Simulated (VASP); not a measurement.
# ScTl3SbBr3 (Pm-3m) in VASP: single point with PBE

Aim: the single point of ScTl3SbBr3 with PBE.

Everything below comes from runs of VASP 6.6.1. Logs are shortened: lines on timing, memory, paths and dates and some standing lists are left out, and cuts for length are marked.

## (1) The cell of the first run

It takes space group Pm-3m (No. 221, cubic). Conventional cell: a = 6.555 Å, b = 6.555 Å, c = 6.555 Å, α = 90.00°, β = 90.00°, γ = 90.00°. Within 4.3 Å of Sc (site symmetry m-3m) lie 6 Br at 3.28 Å. Tl (site symmetry 4/mmm) has 2 Sb at 3.28 Å and 4 Br at 3.28 Å within 4.3 Å. Within 4.3 Å of Sb (site symmetry m-3m) lie 6 Tl at 3.28 Å. Br (site symmetry 4/mmm) has 2 Sc at 3.28 Å and 4 Tl at 3.28 Å within 4.3 Å.

The cell was generated, and may not be a known phase.

## (2) Single point, PBE

Contents of INCAR:

```
PREC = Accurate ; ENCUT = 500
EDIFF = 1E-6 ; ISMEAR = 0
SIGMA = 0.15 ; LREAL = False
LASPH = True ; NELM = 120
ALGO = Normal ; ISIF = 2
LWAVE = False ; LCHARG = True
GGA = PE ; LELF = True
LVHAR = True ; NBANDS = 48
GGA_COMPAT = False
```

Contents of KPOINTS:

```
Automatic mesh
0
Gamma
  2 2 2
```

Contents of POSCAR:

```
ScTl3SbBr3
1.0
    6.5548916645      0.0000000000      0.0000000000
    0.0000000000      6.5548916645      0.0000000000
    0.0000000000      0.0000000000      6.5548916645
Sc Tl Sb Br
1 3 1 3
Direct
    0.5000000000      0.5000000000      0.5000000000
    0.5000000000      0.0000000000      0.0000000000
    0.0000000000      0.5000000000      0.0000000000
    0.0000000000      0.0000000000      0.5000000000
    0.0000000000      0.0000000000      0.0000000000
    0.0000000000      0.5000000000      0.5000000000
    0.5000000000      0.0000000000      0.5000000000
    0.5000000000      0.5000000000      0.0000000000
```

Potentials or basis: VASP PAW PBE potentials, release 64 (Sc_sv, Tl_d, Sb, Br).

Command:

```
cat potpaw_PBE.64/Sc_sv/POTCAR potpaw_PBE.64/Tl_d/POTCAR potpaw_PBE.64/Sb/POTCAR potpaw_PBE.64/Br/POTCAR > POTCAR
mpirun -np 1 vasp_std > vasp.out
```

OUTCAR:

```text
PREC = Accurate
   ENCUT = 500
   EDIFF = 1E-6
   ISMEAR = 0
   LREAL = False
   LASPH = True
   NELM = 120
   ISIF = 2
   GGA = PE

 ion  position               nearest neighbor table
   1  0.500  0.500  0.500-
   2  0.500  0.000  0.000-   5 3.28   7 3.28   8 3.28   7 3.28   8 3.28   5 3.28
   3  0.000  0.500  0.000-   5 3.28   6 3.28   8 3.28   6 3.28   5 3.28   8 3.28
   4  0.000  0.000  0.500-   5 3.28   6 3.28   7 3.28   5 3.28   6 3.28   7 3.28
   5  0.000  0.000  0.000-   2 3.28   3 3.28   4 3.28   4 3.28   3 3.28   2 3.28
   6  0.000  0.500  0.500-   3 3.28   4 3.28   3 3.28   4 3.28
   7  0.500  0.000  0.500-   2 3.28   4 3.28   2 3.28   4 3.28
   8  0.500  0.500  0.000-   2 3.28   3 3.28   2 3.28   3 3.28

  LATTYP: Found a simple cubic cell.
 ALAT       =     6.5548916645

  Lattice vectors:

 A1 = (   6.5548916645,   0.0000000000,   0.0000000000)
 A2 = (   0.0000000000,   6.5548916645,   0.0000000000)
 A3 = (   0.0000000000,   0.0000000000,   6.5548916645)

Analysis of symmetry for initial positions (statically):
=====================================================================
 Subroutine PRICEL returns:
 Original cell was already a primitive cell.

 Routine SETGRP: Setting up the symmetry group for a
 simple cubic supercell.

 Subroutine GETGRP returns: Found 48 space group operations
 (whereof 48 operations were pure point group operations)
 out of a pool of 48 trial point group operations.

The static configuration has the point symmetry O_h .

Analysis of symmetry for dynamics (positions and initial velocities):
=====================================================================
 Subroutine PRICEL returns:
 Original cell was already a primitive cell.

 Routine SETGRP: Setting up the symmetry group for a
 simple cubic supercell.

 Subroutine GETGRP returns: Found 48 space group operations
 (whereof 48 operations were pure point group operations)
 out of a pool of 48 trial point group operations.

The dynamic configuration has the point symmetry O_h .

 Subroutine INISYM returns: Found 48 space group operations
 (whereof 48 operations are pure point group operations),
 and found     1 'primitive' translations

----------------------------------------------------------------------------------------

                                     Primitive cell

  volume of cell :     281.6414

  direct lattice vectors                    reciprocal lattice vectors
     6.554891665  0.000000000  0.000000000     0.152557823  0.000000000  0.000000000
     0.000000000  6.554891665  0.000000000     0.000000000  0.152557823  0.000000000
     0.000000000  0.000000000  6.554891665     0.000000000  0.000000000  0.152557823

  length of vectors
     6.554891665  6.554891665  6.554891665     0.152557823  0.152557823  0.152557823

  position of ions in fractional coordinates (direct lattice)
     0.500000000  0.500000000  0.500000000
     0.500000000  0.000000000  0.000000000
     0.000000000  0.500000000  0.000000000
     0.000000000  0.000000000  0.500000000
     0.000000000  0.000000000  0.000000000
     0.000000000  0.500000000  0.500000000
     0.500000000  0.000000000  0.500000000
     0.500000000  0.500000000  0.000000000

  ion indices of the primitive-cell ions
   primitive index   ion index
                 1           1
                 2           2
                 3           3
                 4           4
                 5           5
                 6           6
                 7           7
                 8           8

----------------------------------------------------------------------------------------

 KPOINTS: Automatic mesh

Automatic generation of k-mesh.
 Grid dimensions read from file:
 generate k-points for:    2    2    2

 Generating k-lattice:

  Cartesian coordinates                     Fractional coordinates (reciprocal lattice)
     0.076278911  0.000000000  0.000000000     0.500000000  0.000000000  0.000000000
     0.000000000  0.076278911  0.000000000     0.000000000  0.500000000  0.000000000
     0.000000000  0.000000000  0.076278911     0.000000000  0.000000000  0.500000000

  Length of vectors
     0.076278911  0.076278911  0.076278911

  Shift w.r.t. Gamma in fractional coordinates (k-lattice)
     0.000000000  0.000000000  0.000000000

 Subroutine IBZKPT returns following result:
 ===========================================

 Found      4 irreducible k-points:

 Following reciprocal coordinates:
            Coordinates               Weight
  0.000000  0.000000  0.000000      1.000000
  0.500000  0.000000  0.000000      3.000000
  0.500000  0.500000  0.000000      3.000000
  0.500000  0.500000  0.500000      1.000000
   k-points           NKPTS =      4   k-points in BZ     NKDIM =      4   number of bands    NBANDS=     48
   number of dos      NEDOS =    301   number of ions     NIONS =      8
   total plane-waves  NPLWV = 110592
   dimension x,y,z NGX =    48 NGY =   48 NGZ =   48
   dimension x,y,z NGXF=    96 NGYF=   96 NGZF=   96
   ions per type =               1   3   1   3
   NGX,Y,Z   is equivalent  to a cutoff of  12.17, 12.17, 12.17 a.u.
   NGXF,Y,Z  is equivalent  to a cutoff of  24.35, 24.35, 24.35 a.u.
 SYSTEM =  unknown system
   PREC   = accura    normal or accurate (medium, high low for compatibility)
   ISTART =      0    job   : 0-new  1-cont  2-samecut
   ICHARG =      2    charge: 1-file 2-atom 10-const
   ISPIN  =      1    spin polarized calculation?
   LNONCOLLINEAR =      F non collinear calculations
   LSORBIT =      F    spin-orbit coupling
   LASPH  =      T    aspherical Exc in radial PAW
   ENCUT  =  500.0 eV  36.75 Ry    6.06 a.u.  11.95 11.95 11.95*2*pi/ulx,y,z
   NELM   =    120;   NELMIN=  2; NELMDL= -5     # of ELM steps
   EDIFF  = 0.1E-05   stopping-criterion for ELM
   LREAL  =      F    real-space projection
   EDIFFG = 0.1E-04   stopping-criterion for IOM
   NSW    =      0    number of steps for IOM
   IBRION =     -1    ionic relax: 0-MD 1-quasi-New 2-CG
   NFREE  =      0    steps in history (QN), initial steepest desc. (CG)
   ISIF   =      2    stress and relaxation
   ISYM   =      2    0-nonsym 1-usesym 2-fastsym
   POTIM  = 0.5000    time-step for ionic-motion
   TEBEG  =    0.0;   TEEND  =   0.0 temperature during run
   PSTRESS=    0.0 pullay stress
   NELECT =      76.0000    total number of electrons
   NUPDOWN=      -1.0000    fix difference up-down
   EMIN   =  10.00;   EMAX   =-10.00  energy-range for DOS
   EFERMI =   0.00;   METHOD = LEGACY
   ISMEAR =     0;   SIGMA  =   0.15  broadening in eV -4-tet -1-fermi 0-gaus
   EFERMI_NEDOS =   21; number of points for ismear=-14 and -15
   IALGO  =     38    algorithm
   IMIX   =      4    mixing-type and parameters
     AMIX     =   0.40;   BMIX     =  1.00
     AMIX_MAG =   1.60;   BMIX_MAG =  1.00
  volume/ion in A,a.u.               =      35.21       237.58
  Fermi-wavevector in a.u.,A,eV,Ry     =   1.057906  1.999153 15.227172  1.119166
  Thomas-Fermi vector in A             =   2.193196
   LORBIT       =      0    0 simple, 1 ext, 2 COOP (PROOUT), +10 PAW based schemes
   GGA     = PE    functional components
   LHFCALC =     F    Hartree Fock is set to
   AEXX    =    0.0000 exact exchange contribution
   IVDW    =     0    specifies the selected vdW correction
   LEPSILON=     F    determine dielectric tensor
   LRPA    =     F    only Hartree local field effects (RPA)
 non-spin polarized calculation
 Gauss-broadening in eV      SIGMA  =   0.15
  energy-cutoff  :      500.00
  volume of cell :      281.64
 maximum number of plane-waves:      7208
 NGX is ok and might be reduce to    48

 number of electron      75.9999968 magnetization

 Free energy of the ion-electron system (eV)
  ---------------------------------------------------
  ext. energy  EPLUGINS =         0.00000000
  ---------------------------------------------------
  free energy    TOTEN  =       -24.57010722 eV

  energy without entropy =      -24.35801599  energy(sigma->0) =      -24.46406161

 E-fermi :   3.9537     XC(G=0):  -8.4340

 val. band max:        3.9508510248   @ k =   0.0000   0.0000   0.0000
 cond. band min:       3.9643550494   @ k =   0.5000   0.0000   0.0000
 fundamental gap:      0.0135040246
 Fermi energy:         3.9537066879

 k-point     1 :       0.0000    0.0000    0.0000
  band No.  band energies     occupation
      1     -47.5654      2.00000
      2     -26.1784      2.00000
      3     -26.1784      2.00000
      4     -26.1784      2.00000
      5     -12.2546      2.00000
      6     -12.1367      2.00000
[... 40 lines left out ...]
     47       7.7603      0.00000
     48       7.8619      0.00000

 k-point     2 :       0.5000    0.0000    0.0000
  band No.  band energies     occupation
      1     -47.5654      2.00000
      2     -26.1786      2.00000
      3     -26.1784      2.00000
      4     -26.1784      2.00000
      5     -12.1959      2.00000
      6     -12.1670      2.00000
[... 40 lines left out ...]
     47       6.6211      0.00000
     48       7.1008      0.00000

 k-point     3 :       0.5000    0.5000    0.0000
  band No.  band energies     occupation
      1     -47.5654      2.00000
      2     -26.1786      2.00000
      3     -26.1786      2.00000
      4     -26.1784      2.00000
      5     -12.1471      2.00000
      6     -12.1471      2.00000
[... 40 lines left out ...]
     47       5.9538      0.00000
     48       6.2230      0.00000

 k-point     4 :       0.5000    0.5000    0.5000
  band No.  band energies     occupation
      1     -47.5654      2.00000
      2     -26.1786      2.00000
      3     -26.1786      2.00000
      4     -26.1786      2.00000
      5     -12.1271      2.00000
      6     -12.1271      2.00000
[... 40 lines left out ...]
     47       5.4802      0.00000
     48       5.9610      0.00000

------------------------ aborting loop because EDIFF is reached ----------------------------------------

  FORCE on cell =-STRESS in cart. coord.  units (eV):
  Direction    XX          YY          ZZ          XY          YZ          ZX
  --------------------------------------------------------------------------------------
  -------------------------------------------------------------------------------------
  Total       -1.1218918     -1.1218918     -1.1218918      0.0000000      0.0000000      0.0000000
  in kB       -6.3821203     -6.3821203     -6.3821203      0.0000000      0.0000000      0.0000000
  external PRESSURE =      -6.3821203 kB  Pullay stress =       0.0000000 kB

 VOLUME and BASIS-vectors are now :
 -----------------------------------------------------------------------------
  energy-cutoff  :      500.00
  volume of cell :      281.64
      direct lattice vectors                 reciprocal lattice vectors
     6.554891665  0.000000000  0.000000000     0.152557823  0.000000000  0.000000000
     0.000000000  6.554891665  0.000000000     0.000000000  0.152557823  0.000000000
     0.000000000  0.000000000  6.554891665     0.000000000  0.000000000  0.152557823

 POSITION                                       TOTAL-FORCE (eV/Angst)
 -----------------------------------------------------------------------------------
      3.27745      3.27745      3.27745         0.000000      0.000000      0.000000
      3.27745      0.00000      0.00000         0.000000      0.000000      0.000000
      0.00000      3.27745      0.00000         0.000000      0.000000      0.000000
      0.00000      0.00000      3.27745         0.000000      0.000000      0.000000
      0.00000      0.00000      0.00000         0.000000      0.000000      0.000000
      0.00000      3.27745      3.27745         0.000000      0.000000      0.000000
      3.27745      0.00000      3.27745         0.000000      0.000000      0.000000
      3.27745      3.27745      0.00000         0.000000      0.000000      0.000000
 -----------------------------------------------------------------------------------
    total drift:                                0.000000      0.000000      0.000000

  FREE ENERGIE OF THE ION-ELECTRON SYSTEM (eV)
  ---------------------------------------------------
  free  energy   TOTEN  =       -24.5701072185 eV

  energy  without entropy=      -24.3580159920  energy(sigma->0) =      -24.46406161
```

Wall time 62 s (1 thread of Intel Xeon 8481C, shared host); peak memory 0.35 GiB.

What came out:

```
Free energy            : -24.5701 eV
Pressure               : -0.6 GPa
Band gap on the k mesh : zero (bands 38 and 39 overlap by 0.33 eV)
```

Caveat: the k points lie up to 0.48 Å⁻¹ apart; spin-orbit coupling is left out, which moves the levels of the heavy elements.
